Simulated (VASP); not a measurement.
# Sn4H (P-43m) in VASP: single point with PBE

Aim: the single point of Sn4H with PBE.

Everything below comes from runs of VASP 6.6.1. Logs are shortened: lines on timing, memory, paths and dates and some standing lists are left out, and cuts for length are marked.

## 1. The cell of the first run

Symmetry: P-43m, No. 215, cubic system. The conventional cell has a = 4.902 Å, b = 4.902 Å, c = 4.902 Å, α = 90.00°, β = 90.00°, γ = 90.00°. Sn (site symmetry 3m) has 1 H at 2.22 Å within 2.9 Å. H (site symmetry -43m) has 4 Sn at 2.22 Å within 2.9 Å.

## 2. Single point, PBE

The input, INCAR:

```
ALGO = Normal
EDIFF = 1E-6
ENCUT = 500
GGA = PE
GGA_COMPAT = False
ISIF = 2
ISMEAR = 0
LASPH = True
LCHARG = True
LELF = True
LREAL = False
LVHAR = True
LWAVE = False
NBANDS = 36
NELM = 120
PREC = Accurate
SIGMA = 0.1
```

The input, KPOINTS:

```
k-points
0
Gamma
  4 4 4
```

The input, POSCAR:

```
Sn4H
1.0
    4.9021434965      0.0000000000      0.0000000000
    0.0000000000      4.9021434965      0.0000000000
    0.0000000000      0.0000000000      4.9021434965
Sn H
4 1
Direct
    0.7382488289      0.2617511711      0.7382488289
    0.2617511711      0.7382488289      0.7382488289
    0.7382488289      0.7382488289      0.2617511711
    0.2617511711      0.2617511711      0.2617511711
    0.0000000000      0.0000000000      0.0000000000
```

Potentials or basis: VASP PAW PBE potentials, release 64 (Sn_d, H).

The run is started by

```
> cat potpaw_PBE.64/Sn_d/POTCAR potpaw_PBE.64/H/POTCAR > POTCAR
> mpirun -np 1 vasp_std > vasp.out
```

OUTCAR:

```text
EDIFF = 1E-6
   ENCUT = 500
   GGA = PE
   ISIF = 2
   ISMEAR = 0
   LASPH = True
   LREAL = False
   NELM = 120
   PREC = Accurate

 ion  position               nearest neighbor table
   1  0.738  0.262  0.738-   5 2.22   3 3.30   4 3.30   2 3.30   2 3.47   4 3.47   3 3.47   4 3.47
                             2 3.47   3 3.47   3 3.63   4 3.63   2 3.63
   2  0.262  0.738  0.738-   5 2.22   3 3.30   4 3.30   1 3.30   1 3.47   4 3.47   3 3.47   4 3.47
                             1 3.47   3 3.47   3 3.63   4 3.63   1 3.63
   3  0.738  0.738  0.262-   5 2.22   2 3.30   4 3.30   1 3.30   2 3.47   4 3.47   1 3.47   4 3.47
                             1 3.47   2 3.47   4 3.63   2 3.63   1 3.63
   4  0.262  0.262  0.262-   5 2.22   2 3.30   3 3.30   1 3.30   1 3.47   2 3.47   2 3.47   3 3.47
                             1 3.47   3 3.47   2 3.63   1 3.63   3 3.63
   5  0.000  0.000  0.000-   1 2.22   2 2.22   3 2.22   4 2.22

  LATTYP: Found a simple cubic cell.
 ALAT       =     4.9021434965

  Lattice vectors:

 A1 = (   4.9021434965,   0.0000000000,   0.0000000000)
 A2 = (   0.0000000000,   4.9021434965,   0.0000000000)
 A3 = (   0.0000000000,   0.0000000000,   4.9021434965)

Analysis of symmetry for initial positions (statically):
=====================================================================
 Subroutine PRICEL returns:
 Original cell was already a primitive cell.

 Routine SETGRP: Setting up the symmetry group for a
 simple cubic supercell.

 Subroutine GETGRP returns: Found 24 space group operations
 (whereof 24 operations were pure point group operations)
 out of a pool of 48 trial point group operations.

The static configuration has the point symmetry T_d .

Analysis of symmetry for dynamics (positions and initial velocities):
=====================================================================
 Subroutine PRICEL returns:
 Original cell was already a primitive cell.

 Routine SETGRP: Setting up the symmetry group for a
 simple cubic supercell.

 Subroutine GETGRP returns: Found 24 space group operations
 (whereof 24 operations were pure point group operations)
 out of a pool of 48 trial point group operations.

The dynamic configuration has the point symmetry T_d .

 Subroutine INISYM returns: Found 24 space group operations
 (whereof 24 operations are pure point group operations),
 and found     1 'primitive' translations

----------------------------------------------------------------------------------------

                                     Primitive cell

[... 83 lines left out ...]
   EDIFFG = 0.1E-04   stopping-criterion for IOM
   NSW    =      0    number of steps for IOM
   IBRION =     -1    ionic relax: 0-MD 1-quasi-New 2-CG
   NFREE  =      0    steps in history (QN), initial steepest desc. (CG)
   ISIF   =      2    stress and relaxation
   ISYM   =      2    0-nonsym 1-usesym 2-fastsym
   POTIM  = 0.5000    time-step for ionic-motion
   TEBEG  =    0.0;   TEEND  =   0.0 temperature during run
   PSTRESS=    0.0 pullay stress
   NELECT =      57.0000    total number of electrons
   NUPDOWN=      -1.0000    fix difference up-down
   EMIN   =  10.00;   EMAX   =-10.00  energy-range for DOS
   EFERMI =   0.00;   METHOD = LEGACY
   ISMEAR =     0;   SIGMA  =   0.10  broadening in eV -4-tet -1-fermi 0-gaus
   EFERMI_NEDOS =   21; number of points for ismear=-14 and -15
   IALGO  =     38    algorithm
   IMIX   =      4    mixing-type and parameters
     AMIX     =   0.40;   BMIX     =  1.00
     AMIX_MAG =   1.60;   BMIX_MAG =  1.00
  volume/ion in A,a.u.               =      23.56       159.00
  Fermi-wavevector in a.u.,A,eV,Ry     =   1.285229  2.428730 22.474279  1.651813
  Thomas-Fermi vector in A             =   2.417375
   LORBIT       =      0    0 simple, 1 ext, 2 COOP (PROOUT), +10 PAW based schemes
   GGA     = PE    functional components
   LHFCALC =     F    Hartree Fock is set to
   AEXX    =    0.0000 exact exchange contribution
   IVDW    =     0    specifies the selected vdW correction
   LEPSILON=     F    determine dielectric tensor
   LRPA    =     F    only Hartree local field effects (RPA)
 non-spin polarized calculation
 Gauss-broadening in eV      SIGMA  =   0.10
  energy-cutoff  :      500.00
  volume of cell :      117.80
 maximum number of plane-waves:      3016
 NGX is ok and might be reduce to    36

 number of electron      56.9999994 magnetization

 Free energy of the ion-electron system (eV)
  ---------------------------------------------------
  ext. energy  EPLUGINS =         0.00000000
  ---------------------------------------------------
  free energy    TOTEN  =       -17.64609271 eV

  energy without entropy =      -17.63666308  energy(sigma->0) =      -17.64137789

 E-fermi :   7.6483     XC(G=0): -10.1110

 val. band max:        7.4284166336   @ k =   0.5000   0.5000   0.0000
 cond. band min:       7.7020443416   @ k =   0.5000   0.2500   0.2500
 fundamental gap:      0.2736277081
 Fermi energy:         7.6482651839

 k-point     1 :       0.0000    0.0000    0.0000
  band No.  band energies     occupation
      1     -14.2889      2.00000
      2     -14.2604      2.00000
      3     -14.2604      2.00000
      4     -14.2180      2.00000
      5     -14.2180      2.00000
      6     -14.2180      2.00000
[... 379 lines left out ...]
     35      12.7011      0.00000
     36      12.7011      0.00000

------------------------ aborting loop because EDIFF is reached ----------------------------------------

  FORCE on cell =-STRESS in cart. coord.  units (eV):
  Direction    XX          YY          ZZ          XY          YZ          ZX
  --------------------------------------------------------------------------------------
  -------------------------------------------------------------------------------------
  Total       -0.2599773     -0.2599773     -0.2599773      0.0000000     -0.0000000      0.0000000
  in kB       -3.5358022     -3.5358022     -3.5358022      0.0000000     -0.0000000      0.0000000
  external PRESSURE =      -3.5358022 kB  Pullay stress =       0.0000000 kB

 VOLUME and BASIS-vectors are now :
 -----------------------------------------------------------------------------
  energy-cutoff  :      500.00
  volume of cell :      117.80
      direct lattice vectors                 reciprocal lattice vectors
     4.902143496  0.000000000  0.000000000     0.203992397  0.000000000  0.000000000
     0.000000000  4.902143496  0.000000000     0.000000000  0.203992397  0.000000000
     0.000000000  0.000000000  4.902143496     0.000000000  0.000000000  0.203992397

 POSITION                                       TOTAL-FORCE (eV/Angst)
 -----------------------------------------------------------------------------------
      3.61900      1.28314      3.61900        -0.011816      0.011816     -0.011816
      1.28314      3.61900      3.61900         0.011816     -0.011816     -0.011816
      3.61900      3.61900      1.28314        -0.011816     -0.011816      0.011816
      1.28314      1.28314      1.28314         0.011816      0.011816      0.011816
      0.00000      0.00000      0.00000         0.000000     -0.000000     -0.000000
 -----------------------------------------------------------------------------------
    total drift:                               -0.000000     -0.000000     -0.000000

  FREE ENERGIE OF THE ION-ELECTRON SYSTEM (eV)
  ---------------------------------------------------
  free  energy   TOTEN  =       -17.6460927110 eV

  energy  without entropy=      -17.6366630778  energy(sigma->0) =      -17.64137789
```

Run time: 32 s. Hardware: 1 thread of Intel Xeon (Emerald Rapids), shared host; peak memory 0.2 GiB.

Results:

- Free energy: -17.6461 eV
- Pressure: -0.4 GPa
- Largest force: 0.020 eV/Å
- Band gap on the k mesh: zero (an odd number of electrons rules out a gap without spin polarisation)

Forces on the atoms (eV/Å):
```
Sn  -0.012  0.012 -0.012
Sn   0.012 -0.012 -0.012
Sn  -0.012 -0.012  0.012
Sn   0.012  0.012  0.012
H    0.000  0.000  0.000
```

Caveat: spin-orbit coupling is left out, which moves the levels of the heavy elements.

The gap in the log of VASP goes by the Fermi energy; the results here count the filled bands.